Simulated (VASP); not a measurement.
Runs of VASP 6.6.1 on Na. The structure is that of space group Im-3m (No. 229), or close to it. The cells are those of the table. 

```csv
level,cell,k mesh,gap on the mesh (eV),pressure (GPa)
PBEsol,"a = 3.836 Å, angles 109.5°, 1 atom",12 × 12 × 12,none,-1.0
PBE,"a = 3.628 Å, angles 109.5°, 1 atom",14 × 14 × 14,none,0.0
PBEsol,"a = 3.560 Å, angles 109.5°, 1 atom",14 × 14 × 14,none,(a)
PBEsol,"a = 3.701 Å, angles 109.5°, 1 atom",14 × 14 × 14,none,-0.5
```

Alike in all rows: task single point; potentials or basis VASP PAW PBE potentials, release 64 (Na_pv); no spin polarisation; cutoff (eV) 500; smearing gaussian 0.1 eV.

**Question.** Fill in the values left out.

**Answer.** (a) 0.3.

Caveats: the PAW data sets were made with another functional, which shifts forces and pressure a little (at least some runs).

A gap of «none» marks levels without a gap at the run's occupations.

Wall times: PBE single point, 14 s; PBEsol single point (3 runs), 13 to 24 s each. They ran on one MPI rank of Intel Xeon (Emerald Rapids) or Intel Xeon 8481C. Launch command: `mpirun -np 1 vasp_std > vasp.out`. This isn't a like-for-like benchmark. The hosts were shared, so the times are rough.
